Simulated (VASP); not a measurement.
# CoO (R-3m) in VASP: a series of runs

Runs on CoO. Level: PBEsol. Tasks: single point, relaxation of cell and atoms.

Program: VASP 6.6.1. These are calculated values, not measurements. Logs are shortened: lines on timing, memory, paths and dates and some standing lists are left out, and cuts for length are marked.

## Step 1: The cell of the first run

It takes space group R-3m (No. 166, trigonal). Conventional cell: a = 3.011 Å, b = 3.011 Å, c = 7.320 Å, α = 90.00°, β = 90.00°, γ = 120.00°. Co (site symmetry -3m) has 6 O at 2.12 Å within 2.8 Å. Within 2.8 Å of O (site symmetry -3m) lie 6 Co at 2.12 Å.

## Step 2: Single point, PBEsol, collinear spin, ferromagnetic start

Contents of INCAR:

```
ALGO = Normal
EDIFF = 1E-6
ENCUT = 600
GGA = PS
GGA_COMPAT = False
ISIF = 2
ISMEAR = 0
ISPIN = 2
LASPH = True
LCHARG = False
LMAXMIX = 4
LORBIT = 11
LREAL = False
LWAVE = False
MAGMOM = 2.75 0.38
NBANDS = 18
NELM = 200
PREC = Accurate
SIGMA = 0.02
```

Contents of KPOINTS:

```
k-points
0
Gamma
  18 18 18
```

Contents of POSCAR:

```
CoO
1.0
    1.5054695445      0.8691832468      2.4399269062
   -1.5054695445      0.8691832468      2.4399269062
    0.0000000000     -1.7383664936      2.4399269062
Co O
1 1
Direct
    0.0000000000      0.0000000000      0.0000000000
    0.5000000000      0.5000000000      0.5000000000
```

Potentials or basis: VASP PAW PBE potentials, release 64 (Co, O).

The run is started by

```
$ cat potpaw_PBE.64/Co/POTCAR potpaw_PBE.64/O/POTCAR > POTCAR
$ mpirun -np 1 vasp_std > vasp.out
```

OUTCAR:

```text
EDIFF = 1E-6
   ENCUT = 600
   GGA = PS
   ISIF = 2
   ISMEAR = 0
   ISPIN = 2
   LASPH = True
   LORBIT = 11
   LREAL = False
   NELM = 200
   PREC = Accurate

 ion  position               nearest neighbor table
   1  0.000  0.000  0.000-   2 2.12   2 2.12   2 2.12   2 2.12   2 2.12   2 2.12
   2  0.500  0.500  0.500-   1 2.12   1 2.12   1 2.12   1 2.12   1 2.12   1 2.12

  LATTYP: Found a trigonal (rhomboedric) cell.
 ALAT       =     2.9958573687
 COS(alpha) =     0.4949531368

  Lattice vectors:

 A1 = (   1.5054695445,   0.8691832468,   2.4399269062)
 A2 = (  -1.5054695445,   0.8691832468,   2.4399269062)
 A3 = (   0.0000000000,  -1.7383664936,   2.4399269062)

Analysis of symmetry for initial positions (statically):
=====================================================================
 Subroutine PRICEL returns:
 Original cell was already a primitive cell.

 Routine SETGRP: Setting up the symmetry group for a
 trigonal (rhombohedral) supercell.

 Subroutine GETGRP returns: Found 12 space group operations
 (whereof 12 operations were pure point group operations)
 out of a pool of 12 trial point group operations.

The static configuration has the point symmetry D_3d.

Analysis of symmetry for dynamics (positions and initial velocities):
=====================================================================
 Subroutine PRICEL returns:
 Original cell was already a primitive cell.

 Routine SETGRP: Setting up the symmetry group for a
 trigonal (rhombohedral) supercell.

 Subroutine GETGRP returns: Found 12 space group operations
 (whereof 12 operations were pure point group operations)
 out of a pool of 12 trial point group operations.

The dynamic configuration has the point symmetry D_3d.

Analysis of structural, dynamic, and magnetic symmetry:
=====================================================================
 Subroutine PRICEL returns:
 Original cell was already a primitive cell.

 Routine SETGRP: Setting up the symmetry group for a
 trigonal (rhombohedral) supercell.

 Subroutine GETGRP returns: Found 12 space group operations
 (whereof 12 operations were pure point group operations)
 out of a pool of 12 trial point group operations.

The overall configuration has the point symmetry D_3d.

 Subroutine INISYM returns: Found 12 space group operations
 (whereof 12 operations are pure point group operations),
 and found     1 'primitive' translations

----------------------------------------------------------------------------------------

                                     Primitive cell

  volume of cell :      19.1563

  direct lattice vectors                    reciprocal lattice vectors
     1.505469544  0.869183247  2.439926906     0.332122295  0.191750896  0.136616114
    -1.505469544  0.869183247  2.439926906    -0.332122295  0.191750896  0.136616114
     0.000000000 -1.738366494  2.439926906     0.000000000 -0.383501793  0.136616114

  length of vectors
     2.995857369  2.995857369  2.995857369     0.407108816  0.407108816  0.407108816

  position of ions in fractional coordinates (direct lattice)
     0.000000000  0.000000000  0.000000000
     0.500000000  0.500000000  0.500000000

  ion indices of the primitive-cell ions
   primitive index   ion index
                 1           1
                 2           2

----------------------------------------------------------------------------------------

 KPOINTS: k-points

Automatic generation of k-mesh.
 Grid dimensions read from file:
 generate k-points for:   18   18   18

 Generating k-lattice:

  Cartesian coordinates                     Fractional coordinates (reciprocal lattice)
     0.018451239  0.010652828  0.007589784     0.055555556  0.000000000  0.000000000
    -0.018451239  0.010652828  0.007589784     0.000000000  0.055555556  0.000000000
     0.000000000 -0.021305655  0.007589784     0.000000000  0.000000000  0.055555556

  Length of vectors
     0.022617156  0.022617156  0.022617156

  Shift w.r.t. Gamma in fractional coordinates (k-lattice)
     0.000000000  0.000000000  0.000000000

 Subroutine IBZKPT returns following result:
 ===========================================

 Found    580 irreducible k-points:

 Following reciprocal coordinates:
            Coordinates               Weight
  0.000000  0.000000  0.000000      1.000000
  0.055556  0.000000 -0.000000      6.000000
  0.111111  0.000000 -0.000000      6.000000
  0.166667  0.000000 -0.000000      6.000000
  0.222222  0.000000  0.000000      6.000000
  0.277778  0.000000  0.000000      6.000000
[... 16 lines left out ...]
 -0.277778  0.055556 -0.000000     12.000000
 -0.222222  0.055556 -0.000000     12.000000
 [... further k-points ...]
   k-points           NKPTS =    580   k-points in BZ     NKDIM =    580   number of bands    NBANDS=     18
   number of dos      NEDOS =    301   number of ions     NIONS =      2
   total plane-waves  NPLWV =  13824
   dimension x,y,z NGX =    24 NGY =   24 NGZ =   24
   dimension x,y,z NGXF=    48 NGYF=   48 NGZF=   48
   ions per type =               1   1
   NGX,Y,Z   is equivalent  to a cutoff of  13.32, 13.32, 13.32 a.u.
   NGXF,Y,Z  is equivalent  to a cutoff of  26.64, 26.64, 26.64 a.u.
 SYSTEM =  unknown system
   PREC   = accura    normal or accurate (medium, high low for compatibility)
   ISTART =      0    job   : 0-new  1-cont  2-samecut
   ICHARG =      2    charge: 1-file 2-atom 10-const
   ISPIN  =      2    spin polarized calculation?
   LNONCOLLINEAR =      F non collinear calculations
   LSORBIT =      F    spin-orbit coupling
   LASPH  =      T    aspherical Exc in radial PAW
   ENCUT  =  600.0 eV  44.10 Ry    6.64 a.u.   5.98  5.98  5.98*2*pi/ulx,y,z
   NELM   =    200;   NELMIN=  2; NELMDL= -5     # of ELM steps
   EDIFF  = 0.1E-05   stopping-criterion for ELM
   LREAL  =      F    real-space projection
   EDIFFG = 0.1E-04   stopping-criterion for IOM
   NSW    =      0    number of steps for IOM
   IBRION =     -1    ionic relax: 0-MD 1-quasi-New 2-CG
   NFREE  =      0    steps in history (QN), initial steepest desc. (CG)
   ISIF   =      2    stress and relaxation
   ISYM   =      2    0-nonsym 1-usesym 2-fastsym
   POTIM  = 0.5000    time-step for ionic-motion
   TEBEG  =    0.0;   TEEND  =   0.0 temperature during run
   PSTRESS=    0.0 pullay stress
   NELECT =      15.0000    total number of electrons
   NUPDOWN=      -1.0000    fix difference up-down
   EMIN   =  10.00;   EMAX   =-10.00  energy-range for DOS
   EFERMI =   0.00;   METHOD = LEGACY
   ISMEAR =     0;   SIGMA  =   0.02  broadening in eV -4-tet -1-fermi 0-gaus
   EFERMI_NEDOS =   21; number of points for ismear=-14 and -15
   IALGO  =     38    algorithm
   IMIX   =      4    mixing-type and parameters
     AMIX     =   0.40;   BMIX     =  1.00
     AMIX_MAG =   1.60;   BMIX_MAG =  1.00
  volume/ion in A,a.u.               =       9.58        64.64
  Fermi-wavevector in a.u.,A,eV,Ry     =   1.508927  2.851458 30.978555  2.276860
  Thomas-Fermi vector in A             =   2.619316
   LORBIT       =     11    0 simple, 1 ext, 2 COOP (PROOUT), +10 PAW based schemes
   GGA     = PS    functional components
   LHFCALC =     F    Hartree Fock is set to
   AEXX    =    0.0000 exact exchange contribution
   IVDW    =     0    specifies the selected vdW correction
   LEPSILON=     F    determine dielectric tensor
   LRPA    =     F    only Hartree local field effects (RPA)
 spin polarized calculation
 Gauss-broadening in eV      SIGMA  =   0.02
  energy-cutoff  :      600.00
  volume of cell :       19.16
 maximum number of plane-waves:       650
   NGX = 11   NGY = 11   NGZ = 11

 number of electron      15.0000005 magnetization       2.9618393

 Free energy of the ion-electron system (eV)
  ---------------------------------------------------
  ext. energy  EPLUGINS =         0.00000000
  ---------------------------------------------------
  free energy    TOTEN  =       -13.95756205 eV

  energy without entropy =      -13.95689745  energy(sigma->0) =      -13.95722975

 E-fermi :   7.9438     XC(G=0): -12.7109

 val. band max:        7.9437656348   @ k =  -0.1667   0.2778   0.0556
 cond. band min:       7.9438897146   @ k =  -0.2222   0.2222   0.2222
 fundamental gap:      0.0001240798
 Fermi energy:         7.9437824750

 spin component 1

 k-point     1 :       0.0000    0.0000    0.0000
  band No.  band energies     occupation
      1     -12.3599      1.00000
      2       4.6290      1.00000
      3       4.6290      1.00000
      4       4.6707      1.00000
      5       4.6707      1.00000
      6       4.7198      1.00000
[... 10 lines left out ...]
     17      29.4550      0.00000
     18      32.7667      0.00000
[... 463 lines left out ...]
 k-point    24 :      -0.2222    0.0556   -0.0000
  band No.  band energies     occupation
      1     -11.7890      1.00000
      2       1.5971      1.00000
      3       2.5542      1.00000
      4       2.8166      1.00000
      5       5.0653      1.00000
      6       5.0991      1.00000
[... 10 lines left out ...]
     17      34.8092      0.00000
     18      36.7573      0.00000

 [... further k-points ...]

 spin component 2

 k-point     1 :       0.0000    0.0000    0.0000
  band No.  band energies     occupation
      1     -11.8033      1.00000
      2       5.3021      1.00000
      3       5.3021      1.00000
      4       5.3565      1.00000
      5       6.8112      1.00000
      6       6.8112      1.00000
[... 10 lines left out ...]
     17      30.4101      0.00000
     18      33.5916      0.00000
[... 463 lines left out ...]
 k-point    24 :      -0.2222    0.0556   -0.0000
  band No.  band energies     occupation
      1     -11.2140      1.00000
      2       2.3129      1.00000
      3       3.9590      1.00000
      4       4.0473      1.00000
      5       7.2258      1.00000
      6       7.3444      1.00000
[... 10 lines left out ...]
     17      35.3042      0.00000
     18      37.5291      0.00000

 [... further k-points ...]

------------------------ aborting loop because EDIFF is reached ----------------------------------------

  FORCE on cell =-STRESS in cart. coord.  units (eV):
  Direction    XX          YY          ZZ          XY          YZ          ZX
  --------------------------------------------------------------------------------------
  -------------------------------------------------------------------------------------
  Total       -1.1444483     -1.1444483     -1.2036070      0.0000000      0.0000000      0.0000000
  in kB      -95.7183832    -95.7183832   -100.6662479      0.0000000      0.0000000      0.0000000
  external PRESSURE =     -97.3676715 kB  Pullay stress =       0.0000000 kB

 VOLUME and BASIS-vectors are now :
 -----------------------------------------------------------------------------
  energy-cutoff  :      600.00
  volume of cell :       19.16
      direct lattice vectors                 reciprocal lattice vectors
     1.505469544  0.869183247  2.439926906     0.332122295  0.191750896  0.136616114
    -1.505469544  0.869183247  2.439926906    -0.332122295  0.191750896  0.136616114
     0.000000000 -1.738366494  2.439926906     0.000000000 -0.383501793  0.136616114

 POSITION                                       TOTAL-FORCE (eV/Angst)
 -----------------------------------------------------------------------------------
      0.00000      0.00000      0.00000        -0.000000     -0.000000      0.000000
      0.00000      0.00000      3.65989         0.000000      0.000000     -0.000000
 -----------------------------------------------------------------------------------
    total drift:                               -0.000000      0.000000     -0.000000

  FREE ENERGIE OF THE ION-ELECTRON SYSTEM (eV)
  ---------------------------------------------------
  free  energy   TOTEN  =       -13.9575620538 eV

  energy  without entropy=      -13.9568974462  energy(sigma->0) =      -13.95722975

 total charge

# of ion       s       p       d       tot
------------------------------------------
    1        0.300   0.367   7.147   7.814
    2        1.547   3.407   0.000   4.953
--------------------------------------------------
tot          1.846   3.774   7.147  12.767

 magnetization (x)

# of ion       s       p       d       tot
------------------------------------------
    1        0.020   0.017   2.545   2.582
    2        0.030   0.298   0.000   0.327
--------------------------------------------------
tot          0.050   0.315   2.545   2.909
```

Wall time 12 min (1 thread of Oxide Virtual Turin-like, shared host); peak memory 0.42 GiB.

What came out:

* Free energy: -13.9576 eV
* Pressure: -9.7 GPa
* Band gap on the k mesh: zero (filled and empty bands overlap)
* Net moment: 2.96 μB per cell
* Site moments: Co +2.58; O +0.33 μB
* Valence electrons inside the program's atomic spheres: Co 7.81; O 4.95

Caveat: the cell stands under tension; the PAW data sets were made with another functional, which shifts forces and pressure a little; a cell with one magnetic atom can't hold antiferromagnetic order, which such compounds often take; semilocal functionals often make such compounds metallic where correlation or magnetic order opens a gap, which also shifts bond lengths.

## Step 3: Relaxation of cell and atoms, PBEsol, collinear spin, ferromagnetic start

Contents of INCAR:

```
PREC = Accurate ; ENCUT = 600
EDIFF = 1E-6 ; ISMEAR = 0
SIGMA = 0.1 ; LREAL = False
LASPH = True ; NELM = 150
ALGO = Fast ; ISIF = 3
LWAVE = False ; LCHARG = False
ISPIN = 2 ; MAGMOM = 3 1
LORBIT = 11 ; LMAXMIX = 4
GGA = PS ; IBRION = 2
NSW = 80 ; EDIFFG = -0.01
KPAR = 4
```

Contents of KPOINTS:

```
Automatic mesh
0
Gamma
  18 18 18
```

POSCAR is that of step 2.

Potentials or basis: VASP PAW PBE potentials, release 64 (Co, O).

The run is started by

```
$ cat potpaw_PBE.64/Co/POTCAR potpaw_PBE.64/O/POTCAR > POTCAR
$ mpirun -np 4 vasp_std > vasp.out
```

Wall time 41 min (4 MPI ranks of Oxide Virtual Turin-like, shared host); peak memory 0.4 GiB.

The run converged. Its results:

| Item | Value |
| --- | --- |
| Free energy | -14.0186 eV |
| Relaxed volume | 8.91 Å³/atom |
| Relaxed cell | a = 2.831 Å, b = 2.831 Å, c = 2.831 Å, α = 65.09°, β = 65.09°, γ = 65.09° |
| Space group after relaxing (to 0.1 Å) | R-3m (No. 166) |
| Energy gained by relaxing | 26.0 meV/atom |
| Ionic steps | 31 |
| Pressure after relaxing | 0.0 GPa |
| Net moment | 2.65 μB per cell |
| Site moments | Co +2.35; O +0.26 μB |
| Valence electrons inside the program's atomic spheres | Co 7.96; O 4.98 |

Stress tensor (GPa, compression positive):
```
 0.03  0.00  0.00
 0.00  0.03  0.00
 0.00  0.00 -0.16
```

The path:
```csv
step,energy change (eV),largest force (eV/Å),pressure (GPa),volume (Å³)
1,0.0000,0.0000,-9.93,19.16
2,-0.0321,0.0000,4.21,17.56
3,-0.0376,0.0000,-0.04,17.98
4,-0.0376,0.0000,0.17,17.96
5,-0.0377,0.0000,-0.13,17.98
6,-0.0379,0.0000,-0.86,18.05
7,-0.0379,0.0000,-2.14,18.19
8,-0.0380,0.0000,-1.39,18.12
9,-0.0380,0.0000,-1.32,18.12
10,-0.0381,0.0000,-1.50,18.13
11,-0.0382,0.0000,-1.60,18.13
12,-0.0384,0.0000,-1.77,18.15
13,-0.0388,0.0000,-2.17,18.19
14,-0.0397,0.0000,-2.91,18.26
15,-0.0406,0.0000,-4.32,18.39
16,-0.0405,0.0000,-3.87,18.35
17,-0.0407,0.0000,-3.95,18.35
18,-0.0413,0.0000,-4.19,18.37
19,-0.0420,0.0000,-4.62,18.39
20,-0.0415,0.0000,-5.49,18.43
21,-0.0421,0.0000,-4.74,18.40
22,-0.0430,0.0000,-4.57,18.37
23,-0.0454,0.0000,-4.00,18.30
24,-0.0491,0.0000,-2.83,18.14
25,-0.0517,0.0000,-0.41,17.82
26,-0.0518,0.0000,-0.66,17.86
27,-0.0517,0.0000,-0.72,17.87
28,-0.0518,0.0000,-0.60,17.86
29,-0.0520,0.0000,-0.33,17.84
30,-0.0520,0.0000,0.31,17.80
31,-0.0521,0.0000,-0.03,17.82
```

Final structure:
```cif
data_structure
_symmetry_space_group_name_H-M 'P 1'
_symmetry_Int_Tables_number 1
_cell_length_a 2.8308
_cell_length_b 2.8308
_cell_length_c 2.8308
_cell_angle_alpha 65.090
_cell_angle_beta 65.090
_cell_angle_gamma 65.090
_cell_volume 17.82
loop_
_atom_site_label
_atom_site_type_symbol
_atom_site_fract_x
_atom_site_fract_y
_atom_site_fract_z
_atom_site_occupancy
Co1 Co 0.00000 0.00000 0.00000 1
O1 O 0.50000 0.50000 0.50000 1
```

Levels at points of the mesh, in eV from the Fermi level:
Spin up:
```csv
k point,band 5,band 6,band 7,band 8,band 9,band 10,band 11,band 12,band 13
"(0.00, 0.00, 0.00)",-3.44,-3.11,-3.11,-3.06,-2.80,1.36,16.77,17.64,17.64
"(0.50, 0.00, 0.00)",-2.53,-2.28,-1.64,0.17,0.40,5.28,9.54,13.66,15.62
"(0.50, 0.50, 0.00)",-4.19,-2.83,-2.19,-1.95,-1.92,6.30,10.04,12.15,15.61
"(0.50, 0.50, 0.50)",-2.12,-2.12,-1.39,0.48,0.48,4.46,11.44,12.23,12.23
```
Spin down:
```csv
k point,band 4,band 5,band 6,band 7,band 8,band 9
"(0.00, 0.00, 0.00)",-2.49,-1.53,-1.53,-1.01,-0.24,-0.24
"(0.50, 0.00, 0.00)",-4.69,-0.48,-0.37,0.41,2.48,2.73
"(0.50, 0.50, 0.00)",-3.86,-2.64,0.04,0.08,0.38,0.82
"(0.50, 0.50, 0.50)",-5.82,0.04,0.04,0.38,2.85,2.85
```

Caveat: the PAW data sets were made with another functional, which shifts forces and pressure a little; a cell with one magnetic atom can't hold antiferromagnetic order, which such compounds often take; semilocal functionals often make such compounds metallic where correlation or magnetic order opens a gap, which also shifts bond lengths. With open d or f shells a metallic result of PBEsol can be an artefact of self-interaction; +U or a hybrid may open a gap.
